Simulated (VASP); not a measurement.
# HPt16 in VASP: further runs, part 2 of 2

VASP 6.6.1. Earlier steps stand in the parts before.

### 3 Single point, PBE

The input, INCAR:

```
PREC = Accurate
ENCUT = 400
EDIFF = 1E-6
ISMEAR = 0
SIGMA = 0.1
LREAL = F
LASPH = T
NELM = 120
ALGO = Normal
ISIF = 2
LWAVE = F
LCHARG = F
GGA = PE
NBANDS = 94
GGA_COMPAT = F
NELMDL = -8
```

The input, KPOINTS:

```
Automatic mesh
0
Gamma
  6 6 1
```

The input, POSCAR:

```
HPt16
1.0
    5.5493740200      0.0000000000      0.0000000000
    2.7746870100      4.8058988800      0.0000000000
    0.0000000000      0.0000000000     19.7965673700
Pt H
16 1
Direct
    0.0000000000      0.0000000000      0.3283397510
    0.5000000000      0.0000000000      0.3283397510
    0.0000000000      0.5000000000      0.3283397510
    0.5000000000      0.5000000000      0.3283397510
    0.1666666667      0.1666666667      0.4427799170
    0.6666666667      0.1666666667      0.4427799170
    0.1666666667      0.6666666667      0.4427799170
    0.6666666667      0.6666666667      0.4427799170
    0.8333333333      0.3333333333      0.5572200830
    0.3333333333      0.3333333333      0.5572200830
    0.8333333333      0.8333333333      0.5572200830
    0.3333333333      0.8333333333      0.5572200830
    0.0000000000      0.0000000000      0.6716602490
    0.5000000000      0.0000000000      0.6716602490
    0.0000000000      0.5000000000      0.6716602490
    0.5000000000      0.5000000000      0.6716602490
    0.0833333333      0.0833333333      0.7651107935
```

Potentials or basis: VASP PAW PBE potentials, release 64 (Pt, H).

Launch:

```bash
$ cat potpaw_PBE.64/Pt/POTCAR potpaw_PBE.64/H/POTCAR > POTCAR
$ mpirun -np 1 vasp_std > vasp.out
```

OUTCAR:

```text
PREC = Accurate
   ENCUT = 400
   EDIFF = 1E-6
   ISMEAR = 0
   LREAL = F
   LASPH = T
   NELM = 120
   ISIF = 2
   GGA = PE
   NELMDL = -8

 ion  position               nearest neighbor table
   1  0.000  0.000  0.328-   6 2.77   5 2.77   7 2.77   2 2.77   2 2.77   3 2.77   4 2.77   3 2.77
                             4 2.77
   2  0.500  0.000  0.328-   5 2.77   6 2.77   8 2.77   1 2.77   1 2.77   3 2.77   4 2.77   4 2.77
                             3 2.77
   3  0.000  0.500  0.328-   8 2.77   7 2.77   5 2.77   4 2.77   4 2.77   1 2.77   2 2.77   2 2.77
                             1 2.77
   4  0.500  0.500  0.328-   7 2.77   8 2.77   6 2.77   3 2.77   3 2.77   1 2.77   2 2.77   1 2.77
                             2 2.77
   5  0.167  0.167  0.443-  10 2.77   2 2.77   9 2.77   1 2.77   3 2.77   6 2.77   6 2.77  12 2.77
                             7 2.77   8 2.77   7 2.77   8 2.77
   6  0.667  0.167  0.443-   9 2.77   1 2.77  10 2.77   2 2.77   4 2.77   5 2.77   5 2.77  11 2.77
                             7 2.77   8 2.77   8 2.77   7 2.77
   7  0.167  0.667  0.443-  12 2.77   4 2.77  11 2.77   3 2.77   1 2.77   8 2.77   8 2.77  10 2.77
                             5 2.77   6 2.77   6 2.77   5 2.77
   8  0.667  0.667  0.443-  11 2.77   3 2.77  12 2.77   4 2.77   2 2.77   7 2.77   7 2.77   9 2.77
                             5 2.77   6 2.77   5 2.77   6 2.77
   9  0.833  0.333  0.557-   6 2.77  16 2.77   5 2.77  15 2.77  13 2.77  10 2.77  10 2.77   8 2.77
                            11 2.77  12 2.77  11 2.77  12 2.77
  10  0.333  0.333  0.557-   5 2.77  15 2.77   6 2.77  16 2.77  14 2.77   9 2.77   9 2.77   7 2.77
                            11 2.77  12 2.77  12 2.77  11 2.77
  11  0.833  0.833  0.557-   8 2.77  14 2.77   7 2.77  13 2.77  15 2.77  12 2.77  12 2.77   6 2.77
                             9 2.77  10 2.77  10 2.77   9 2.77
  12  0.333  0.833  0.557-   7 2.77  13 2.77   8 2.77  14 2.77  16 2.77  11 2.77  11 2.77   5 2.77
                             9 2.77  10 2.77   9 2.77  10 2.77
  13  0.000  0.000  0.672-  17 2.02  12 2.77  11 2.77   9 2.77  14 2.77  14 2.77  15 2.77  16 2.77
                            15 2.77  16 2.77
  14  0.500  0.000  0.672-  11 2.77  12 2.77  10 2.77  13 2.77  13 2.77  15 2.77  16 2.77  16 2.77
                            15 2.77
  15  0.000  0.500  0.672-  10 2.77   9 2.77  11 2.77  16 2.77  16 2.77  13 2.77  14 2.77  14 2.77
                            13 2.77
  16  0.500  0.500  0.672-   9 2.77  10 2.77  12 2.77  15 2.77  15 2.77  13 2.77  14 2.77  13 2.77
                            14 2.77
  17  0.083  0.083  0.765-  13 2.02

  LATTYP: Found a hexagonal cell.
 ALAT       =     5.5493740231
 C/A-ratio  =     3.5673514324

  Lattice vectors:

 A1 = (  -2.7746870100,  -4.8058988800,   0.0000000000)
 A2 = (   5.5493740200,   0.0000000000,   0.0000000000)
 A3 = (   0.0000000000,   0.0000000000,  19.7965673700)

Analysis of symmetry for initial positions (statically):
=====================================================================
 Subroutine PRICEL returns:
 Original cell was already a primitive cell.

 Routine SETGRP: Setting up the symmetry group for a
 hexagonal supercell.

 Subroutine GETGRP returns: Found  2 space group operations
 (whereof  2 operations were pure point group operations)
 out of a pool of 24 trial point group operations.

The static configuration has the point symmetry C_1h.

Analysis of symmetry for dynamics (positions and initial velocities):
=====================================================================
 Subroutine PRICEL returns:
 Original cell was already a primitive cell.

 Routine SETGRP: Setting up the symmetry group for a
 hexagonal supercell.

 Subroutine GETGRP returns: Found  2 space group operations
[... 105 lines left out ...]
   total plane-waves  NPLWV = 181440
   dimension x,y,z NGX =    36 NGY =   36 NGZ =  140
   dimension x,y,z NGXF=    72 NGYF=   72 NGZF=  280
   ions per type =              16   1
   NGX,Y,Z   is equivalent  to a cutoff of  10.78, 10.78, 11.76 a.u.
   NGXF,Y,Z  is equivalent  to a cutoff of  21.57, 21.57, 23.51 a.u.
 SYSTEM =  unknown system
   PREC   = accura    normal or accurate (medium, high low for compatibility)
   ISTART =      0    job   : 0-new  1-cont  2-samecut
   ICHARG =      2    charge: 1-file 2-atom 10-const
   ISPIN  =      1    spin polarized calculation?
   LNONCOLLINEAR =      F non collinear calculations
   LSORBIT =      F    spin-orbit coupling
   LASPH  =      T    aspherical Exc in radial PAW
   ENCUT  =  400.0 eV  29.40 Ry    5.42 a.u.   9.05  9.05 32.28*2*pi/ulx,y,z
   NELM   =    120;   NELMIN=  2; NELMDL= -8     # of ELM steps
   EDIFF  = 0.1E-05   stopping-criterion for ELM
   LREAL  =      F    real-space projection
   EDIFFG = 0.1E-04   stopping-criterion for IOM
   NSW    =      0    number of steps for IOM
   IBRION =     -1    ionic relax: 0-MD 1-quasi-New 2-CG
   NFREE  =      0    steps in history (QN), initial steepest desc. (CG)
   ISIF   =      2    stress and relaxation
   ISYM   =      2    0-nonsym 1-usesym 2-fastsym
   POTIM  = 0.5000    time-step for ionic-motion
   TEBEG  =    0.0;   TEEND  =   0.0 temperature during run
   PSTRESS=    0.0 pullay stress
   NELECT =     161.0000    total number of electrons
   NUPDOWN=      -1.0000    fix difference up-down
   EMIN   =  10.00;   EMAX   =-10.00  energy-range for DOS
   EFERMI =   0.00;   METHOD = LEGACY
   ISMEAR =     0;   SIGMA  =   0.10  broadening in eV -4-tet -1-fermi 0-gaus
   EFERMI_NEDOS =   21; number of points for ismear=-14 and -15
   IALGO  =     38    algorithm
   IMIX   =      4    mixing-type and parameters
     AMIX     =   0.40;   BMIX     =  1.00
     AMIX_MAG =   1.60;   BMIX_MAG =  1.00
  volume/ion in A,a.u.               =      31.06       209.58
  Fermi-wavevector in a.u.,A,eV,Ry     =   1.101913  2.082314 16.520359  1.214212
  Thomas-Fermi vector in A             =   2.238348
   LORBIT       =      0    0 simple, 1 ext, 2 COOP (PROOUT), +10 PAW based schemes
   GGA     = PE    functional components
   LHFCALC =     F    Hartree Fock is set to
   AEXX    =    0.0000 exact exchange contribution
   IVDW    =     0    specifies the selected vdW correction
   LEPSILON=     F    determine dielectric tensor
   LRPA    =     F    only Hartree local field effects (RPA)
 non-spin polarized calculation
 Gauss-broadening in eV      SIGMA  =   0.10
  energy-cutoff  :      400.00
  volume of cell :      527.97
 maximum number of plane-waves:      9645
   NGX = 19   NGY = 19   NGZ = 65

 number of electron     161.0000010 magnetization

 Free energy of the ion-electron system (eV)
  ---------------------------------------------------
  ext. energy  EPLUGINS =         0.00000000
  ---------------------------------------------------
  free energy    TOTEN  =       -95.76604433 eV

  energy without entropy =      -95.63505902  energy(sigma->0) =      -95.70055168

 E-fermi :   2.0928     XC(G=0):  -7.1825

 val. band max:        2.0794583679   @ k =   0.1667   0.1667   0.0000
 cond. band min:       2.0992344056   @ k =   0.3333  -0.0000   0.0000
 fundamental gap:      0.0197760377
 Fermi energy:         2.0928071019

 k-point     1 :       0.0000    0.0000    0.0000
  band No.  band energies     occupation
      1      -7.5379      2.00000
      2      -6.2219      2.00000
      3      -5.0895      2.00000
      4      -4.9899      2.00000
      5      -4.7764      2.00000
      6      -4.7530      2.00000
[... 1224 lines left out ...]
     91       5.0026      0.00000
     92       5.0303      0.00000
 [bands above 92 left out]

------------------------ aborting loop because EDIFF is reached ----------------------------------------

  FORCE on cell =-STRESS in cart. coord.  units (eV):
  Direction    XX          YY          ZZ          XY          YZ          ZX
  --------------------------------------------------------------------------------------
  -------------------------------------------------------------------------------------
  Total       -5.2121490     -4.5922639      5.0644415     -0.5368362     -0.8334282     -1.4435396
  in kB      -15.8168097    -13.9357038     15.3685758     -1.6290855     -2.5291249     -4.3805716
  external PRESSURE =      -4.7946459 kB  Pullay stress =       0.0000000 kB

 VOLUME and BASIS-vectors are now :
 -----------------------------------------------------------------------------
  energy-cutoff  :      400.00
  volume of cell :      527.97
      direct lattice vectors                 reciprocal lattice vectors
     5.549374020  0.000000000  0.000000000     0.180200505 -0.104038810  0.000000000
     2.774687010  4.805898880  0.000000000     0.000000000  0.208077620  0.000000000
     0.000000000  0.000000000 19.796567370     0.000000000  0.000000000  0.050513808

 POSITION                                       TOTAL-FORCE (eV/Angst)
 -----------------------------------------------------------------------------------
      0.00000      0.00000      6.50000        -0.002352     -0.001358     -0.401247
      2.77469      0.00000      6.50000         0.002219      0.034871     -0.423132
      1.38734      2.40295      6.50000         0.031309     -0.015514     -0.423132
      4.16203      2.40295      6.50000        -0.045798     -0.026441     -0.537458
      1.38734      0.80098      8.76552         0.011699      0.006754      0.265394
      4.16203      0.80098      8.76552         0.007022      0.024067      0.256904
[... 9 lines left out ...]
      4.16203      2.40295     13.29657        -0.020690     -0.011945      0.307089
      0.69367      0.40049     15.14657        -0.753001     -0.434745     -2.488483
 -----------------------------------------------------------------------------------
    total drift:                               -0.000023     -0.000013     -0.000127

  FREE ENERGIE OF THE ION-ELECTRON SYSTEM (eV)
  ---------------------------------------------------
  free  energy   TOTEN  =       -95.7660443277 eV

  energy  without entropy=      -95.6350590224  energy(sigma->0) =      -95.70055168
```

It took 30 min on 1 thread of Intel Xeon 8259CL, shared host; peak memory 0.63 GiB.

Results:

* Free energy: -95.7660 eV
* Largest force: 3.009 eV/Å
* Band gap on the k mesh: zero (an odd number of electrons rules out a gap without spin polarisation)

Forces in eV/Å, atoms in the order of the input:
```
Pt  -0.002 -0.001 -0.401
Pt   0.002  0.035 -0.423
Pt   0.031 -0.016 -0.423
Pt  -0.046 -0.026 -0.537
Pt   0.012  0.007  0.265
Pt   0.007  0.024  0.257
Pt   0.024 -0.006  0.257
Pt  -0.064 -0.037  0.014
Pt  -0.029  0.022 -0.293
Pt  -0.007 -0.004 -0.223
Pt   0.139  0.080  0.193
Pt   0.005 -0.036 -0.293
Pt   0.626  0.361  2.921
Pt   0.091 -0.070  0.434
Pt  -0.015  0.114  0.434
Pt  -0.021 -0.012  0.307
H   -0.753 -0.435 -2.488
```

Levels at points of the mesh, in eV from the Fermi level:
```tsv
k point	band 76	band 77	band 78	band 79	band 80	band 81	band 82	band 83	band 84	band 85
(0.00, 0.00, 0.00)	0.21	0.26	0.27	0.27	0.48	0.48	0.55	0.58	0.59	0.59
(0.50, 0.00, 0.00)	-0.53	-0.53	-0.34	-0.14	0.03	0.05	0.06	0.06	0.26	0.30
(0.50, 0.50, 0.00)	-0.54	-0.53	-0.34	-0.14	0.04	0.05	0.06	0.08	0.25	0.31
```

Caveat: there is no dipole correction, which matters where the two faces differ; spin-orbit coupling is left out, which moves the levels of the heavy elements.
